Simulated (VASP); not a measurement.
# SiNi3 (P1) in VASP: single point with PBEsol

Aim: the single point of SiNi3 with PBEsol.

All numbers are computed with VASP 6.6.1; they aren't measurements. Logs are shortened: lines on timing, memory, paths and dates and some standing lists are left out, and cuts for length are marked.

### 1 The cell of the first run

The typed cell holds 4 atoms: a = 3.542 Å, b = 3.542 Å, c = 3.542 Å, α = 90.00°, β = 90.00°, γ = 90.00°.

### 2 Single point, PBEsol, collinear spin, zero start

Input file INCAR:

```
SYSTEM = SiNi3
PREC = Accurate
ENCUT = 600
EDIFF = 1E-6
ISMEAR = 0
SIGMA = 0.05
LREAL = .FALSE.
LASPH = .TRUE.
NELM = 200
ALGO = Normal
ISIF = 2
LWAVE = .FALSE.
LCHARG = .FALSE.
ISPIN = 2
MAGMOM = 0 0 0 0
LORBIT = 11
LMAXMIX = 4
GGA = PS
NBANDS = 29
GGA_COMPAT = .FALSE.
```

Input file KPOINTS:

```
Automatic mesh
0
G
  10 10 10
  0 0 0
```

Input file POSCAR:

```
SiNi3
1.0
    3.5420000000      0.0000000000      0.0000000000
    0.0000000000      3.5420000000      0.0000000000
    0.0000000000      0.0000000000      3.5420000000
Si Ni
1 3
Direct
   -0.0058753794     -0.0268412936     -0.0064889645
    0.0000000000      0.5000000000      0.5000000000
    0.5000000000      0.0000000000      0.5000000000
    0.5000000000      0.5000000000      0.0000000000
```

Potentials or basis: VASP PAW PBE potentials, release 64 (Si, Ni).

Launch:

```console
> cat potpaw_PBE.64/Si/POTCAR potpaw_PBE.64/Ni/POTCAR > POTCAR
> mpirun -np 1 vasp_std > vasp.out
```

OUTCAR:

```text
SYSTEM = SiNi3
   PREC = Accurate
   ENCUT = 600
   EDIFF = 1E-6
   ISMEAR = 0
   LREAL = .FALSE.
   LASPH = .TRUE.
   NELM = 200
   ISIF = 2
   ISPIN = 2
   LORBIT = 11
   GGA = PS

 ion  position               nearest neighbor table
   1  0.994  0.973  0.994-   2 2.42   4 2.42   4 2.45   2 2.46   3 2.48   3 2.51   3 2.51   3 2.54
                             2 2.56   4 2.56   4 2.59   2 2.59
   2  0.000  0.500  0.500-   1 2.42   1 2.46   4 2.50   3 2.50   4 2.50   3 2.50   3 2.50   4 2.50
                             4 2.50   3 2.50   1 2.56   1 2.59
   3  0.500  0.000  0.500-   1 2.48   2 2.50   4 2.50   4 2.50   2 2.50   4 2.50   4 2.50   2 2.50
                             2 2.50   1 2.51   1 2.51   1 2.54
   4  0.500  0.500  0.000-   1 2.42   1 2.45   3 2.50   2 2.50   3 2.50   3 2.50   3 2.50   2 2.50
                             2 2.50   2 2.50   1 2.56   1 2.59

  LATTYP: Found a simple cubic cell.
 ALAT       =     3.5420000000

  Lattice vectors:

 A1 = (   3.5420000000,   0.0000000000,   0.0000000000)
 A2 = (   0.0000000000,   3.5420000000,   0.0000000000)
 A3 = (   0.0000000000,   0.0000000000,   3.5420000000)

Analysis of symmetry for initial positions (statically):
=====================================================================
 Subroutine PRICEL returns:
 Original cell was already a primitive cell.

 Routine SETGRP: Setting up the symmetry group for a
 simple cubic supercell.

 Subroutine GETGRP returns: Found  1 space group operations
 (whereof  1 operations were pure point group operations)
 out of a pool of 48 trial point group operations.

The static configuration has the point symmetry C_1 .

Analysis of symmetry for dynamics (positions and initial velocities):
=====================================================================
 Subroutine PRICEL returns:
 Original cell was already a primitive cell.

 Routine SETGRP: Setting up the symmetry group for a
 simple cubic supercell.

 Subroutine GETGRP returns: Found  1 space group operations
 (whereof  1 operations were pure point group operations)
 out of a pool of 48 trial point group operations.

The dynamic configuration has the point symmetry C_1 .

Analysis of structural, dynamic, and magnetic symmetry:
=====================================================================
 Subroutine PRICEL returns:
 Original cell was already a primitive cell.

 Routine SETGRP: Setting up the symmetry group for a
 simple cubic supercell.

 Subroutine GETGRP returns: Found  1 space group operations
 (whereof  1 operations were pure point group operations)
 out of a pool of 48 trial point group operations.

The overall configuration has the point symmetry C_1 .

 Subroutine INISYM returns: Found  1 space group operations
 (whereof  1 operations are pure point group operations),
 and found     1 'primitive' translations

----------------------------------------------------------------------------------------

                                     Primitive cell

  volume of cell :      44.4371

  direct lattice vectors                    reciprocal lattice vectors
     3.542000000  0.000000000  0.000000000     0.282326369  0.000000000  0.000000000
     0.000000000  3.542000000  0.000000000     0.000000000  0.282326369  0.000000000
     0.000000000  0.000000000  3.542000000     0.000000000  0.000000000  0.282326369

  length of vectors
     3.542000000  3.542000000  3.542000000     0.282326369  0.282326369  0.282326369

  position of ions in fractional coordinates (direct lattice)
     0.994124621  0.973158706  0.993511035
     0.000000000  0.500000000  0.500000000
     0.500000000  0.000000000  0.500000000
     0.500000000  0.500000000  0.000000000

  ion indices of the primitive-cell ions
   primitive index   ion index
                 1           1
                 2           2
                 3           3
                 4           4

----------------------------------------------------------------------------------------

 KPOINTS: Automatic mesh

Automatic generation of k-mesh.
 Grid dimensions read from file:
 generate k-points for:   10   10   10

 Generating k-lattice:

  Cartesian coordinates                     Fractional coordinates (reciprocal lattice)
     0.028232637  0.000000000  0.000000000     0.100000000  0.000000000  0.000000000
     0.000000000  0.028232637  0.000000000     0.000000000  0.100000000  0.000000000
     0.000000000  0.000000000  0.028232637     0.000000000  0.000000000  0.100000000

  Length of vectors
     0.028232637  0.028232637  0.028232637

  Shift w.r.t. Gamma in fractional coordinates (k-lattice)
     0.000000000  0.000000000  0.000000000

 Subroutine IBZKPT returns following result:
 ===========================================

 Found    504 irreducible k-points:

 Following reciprocal coordinates:
            Coordinates               Weight
  0.000000  0.000000  0.000000      1.000000
  0.100000  0.000000  0.000000      2.000000
  0.000000  0.100000  0.000000      2.000000
  0.000000  0.000000  0.100000      2.000000
  0.200000  0.000000  0.000000      2.000000
  0.000000  0.200000  0.000000      2.000000
[... 16 lines left out ...]
  0.200000  0.100000  0.000000      2.000000
  0.000000  0.200000  0.100000      2.000000
 [... further k-points ...]
   k-points           NKPTS =    504   k-points in BZ     NKDIM =    504   number of bands    NBANDS=     29
   number of dos      NEDOS =    301   number of ions     NIONS =      4
   total plane-waves  NPLWV =  21952
   dimension x,y,z NGX =    28 NGY =   28 NGZ =   28
   dimension x,y,z NGXF=    56 NGYF=   56 NGZF=   56
   ions per type =               1   3
   NGX,Y,Z   is equivalent  to a cutoff of  13.14, 13.14, 13.14 a.u.
   NGXF,Y,Z  is equivalent  to a cutoff of  26.28, 26.28, 26.28 a.u.
 SYSTEM =  SiNi3
   PREC   = accura    normal or accurate (medium, high low for compatibility)
   ISTART =      0    job   : 0-new  1-cont  2-samecut
   ICHARG =      2    charge: 1-file 2-atom 10-const
   ISPIN  =      2    spin polarized calculation?
   LNONCOLLINEAR =      F non collinear calculations
   LSORBIT =      F    spin-orbit coupling
   LASPH  =      T    aspherical Exc in radial PAW
   ENCUT  =  600.0 eV  44.10 Ry    6.64 a.u.   7.07  7.07  7.07*2*pi/ulx,y,z
   NELM   =    200;   NELMIN=  2; NELMDL= -5     # of ELM steps
   EDIFF  = 0.1E-05   stopping-criterion for ELM
   LREAL  =      F    real-space projection
   EDIFFG = 0.1E-04   stopping-criterion for IOM
   NSW    =      0    number of steps for IOM
   IBRION =     -1    ionic relax: 0-MD 1-quasi-New 2-CG
   NFREE  =      0    steps in history (QN), initial steepest desc. (CG)
   ISIF   =      2    stress and relaxation
   ISYM   =      2    0-nonsym 1-usesym 2-fastsym
   POTIM  = 0.5000    time-step for ionic-motion
   TEBEG  =    0.0;   TEEND  =   0.0 temperature during run
   PSTRESS=    0.0 pullay stress
   NELECT =      34.0000    total number of electrons
   NUPDOWN=      -1.0000    fix difference up-down
   EMIN   =  10.00;   EMAX   =-10.00  energy-range for DOS
   EFERMI =   0.00;   METHOD = LEGACY
   ISMEAR =     0;   SIGMA  =   0.05  broadening in eV -4-tet -1-fermi 0-gaus
   EFERMI_NEDOS =   21; number of points for ismear=-14 and -15
   IALGO  =     38    algorithm
   IMIX   =      4    mixing-type and parameters
     AMIX     =   0.40;   BMIX     =  1.00
     AMIX_MAG =   1.60;   BMIX_MAG =  1.00
  volume/ion in A,a.u.               =      11.11        74.97
  Fermi-wavevector in a.u.,A,eV,Ry     =   1.497336  2.829555 30.504465  2.242015
  Thomas-Fermi vector in A             =   2.609237
   LORBIT       =     11    0 simple, 1 ext, 2 COOP (PROOUT), +10 PAW based schemes
   GGA     = PS    functional components
   LHFCALC =     F    Hartree Fock is set to
   AEXX    =    0.0000 exact exchange contribution
   IVDW    =     0    specifies the selected vdW correction
   LEPSILON=     F    determine dielectric tensor
   LRPA    =     F    only Hartree local field effects (RPA)
 spin polarized calculation
 Gauss-broadening in eV      SIGMA  =   0.05
  energy-cutoff  :      600.00
  volume of cell :       44.44
 maximum number of plane-waves:      1503
   NGX = 15   NGY = 15   NGZ = 15

 number of electron      33.9999987 magnetization       0.0000018

 number of electron      33.9999987 magnetization      -0.0000007

 Free energy of the ion-electron system (eV)
  ---------------------------------------------------
  ext. energy  EPLUGINS =         0.00000000
  ---------------------------------------------------
  free energy    TOTEN  =       -26.13573877 eV

  energy without entropy =      -26.13272547  energy(sigma->0) =      -26.13423212

 E-fermi :  10.0200     XC(G=0): -13.0700

 val. band max:       10.0185504064   @ k =   0.0000   0.1000   0.1000
 cond. band min:      10.0206302886   @ k =  -0.1000   0.0000   0.1000
 fundamental gap:      0.0020798822
 Fermi energy:        10.0200172207

 spin component 1

 k-point     1 :       0.0000    0.0000    0.0000
  band No.  band energies     occupation
      1      -1.6341      1.00000
      2       5.3623      1.00000
      3       6.1269      1.00000
      4       6.1683      1.00000
      5       6.6408      1.00000
      6       6.6480      1.00000
[... 757 lines left out ...]
     28      23.2501      0.00000
     29      24.9513      0.00000

 [... further k-points ...]

 spin component 2

 k-point     1 :       0.0000    0.0000    0.0000
  band No.  band energies     occupation
      1      -1.6341      1.00000
      2       5.3623      1.00000
      3       6.1269      1.00000
      4       6.1683      1.00000
      5       6.6408      1.00000
      6       6.6480      1.00000
[... 757 lines left out ...]
     28      23.2501      0.00000
     29      24.9513      0.00000

 [... further k-points ...]

------------------------ aborting loop because EDIFF is reached ----------------------------------------

  FORCE on cell =-STRESS in cart. coord.  units (eV):
  Direction    XX          YY          ZZ          XY          YZ          ZX
  --------------------------------------------------------------------------------------
  -------------------------------------------------------------------------------------
  Total       -3.7783658     -3.7278734     -3.7778750      0.0409690      0.0452706      0.0094702
  in kB     -136.2287954   -134.4082924   -136.2110997      1.4771347      1.6322285      0.3414480
  external PRESSURE =    -135.6160625 kB  Pullay stress =       0.0000000 kB

 VOLUME and BASIS-vectors are now :
 -----------------------------------------------------------------------------
  energy-cutoff  :      600.00
  volume of cell :       44.44
      direct lattice vectors                 reciprocal lattice vectors
     3.542000000  0.000000000  0.000000000     0.282326369  0.000000000  0.000000000
     0.000000000  3.542000000  0.000000000     0.000000000  0.282326369  0.000000000
     0.000000000  0.000000000  3.542000000     0.000000000  0.000000000  0.282326369

 POSITION                                       TOTAL-FORCE (eV/Angst)
 -----------------------------------------------------------------------------------
      3.52119      3.44693      3.51902         0.086807      0.387394      0.095849
      0.00000      1.77100      1.77100         0.005657     -0.205799     -0.054273
      1.77100      0.00000      1.77100        -0.043343      0.023905     -0.047818
      1.77100      1.77100      0.00000        -0.049121     -0.205500      0.006242
 -----------------------------------------------------------------------------------
    total drift:                                0.000018      0.000002      0.000014

  FREE ENERGIE OF THE ION-ELECTRON SYSTEM (eV)
  ---------------------------------------------------
  free  energy   TOTEN  =       -26.1357387714 eV

  energy  without entropy=      -26.1327254723  energy(sigma->0) =      -26.13423212

 total charge

# of ion       s       p       d       tot
------------------------------------------
    1        0.729   0.802   0.000   1.531
    2        0.476   0.545   8.398   9.419
    3        0.474   0.543   8.396   9.413
    4        0.476   0.545   8.398   9.419
--------------------------------------------------
tot          2.156   2.435  25.191  29.782

 magnetization (x)

# of ion       s       p       d       tot
------------------------------------------
    1        0.000   0.000   0.000   0.000
    2       -0.000  -0.000  -0.000  -0.000
    3       -0.000  -0.000  -0.000  -0.000
    4        0.000   0.000  -0.000  -0.000
--------------------------------------------------
tot          0.000   0.000  -0.000  -0.000
```

Wall time 23 min (1 thread of Oxide Virtual Turin-like, shared host); peak memory 0.99 GiB.

Results:

- Free energy: -26.1357 eV
- Pressure: -13.6 GPa
- Largest force: 0.408 eV/Å
- Band gap on the k mesh: zero (filled and empty bands overlap)
- Net moment: 0.00 μB per cell
- Valence electrons inside the program's atomic spheres: Si 1.53; Ni 9.42, 9.41 (each value once)

Forces in eV/Å, atoms in the order of the input:
```
Si   0.087  0.387  0.096
Ni   0.006 -0.206 -0.054
Ni  -0.043  0.024 -0.048
Ni  -0.049 -0.205  0.006
```

Caveat: the cell stands under tension; no moment was typed at the start, so none could form; the PAW data sets were made with another functional, which shifts forces and pressure a little.
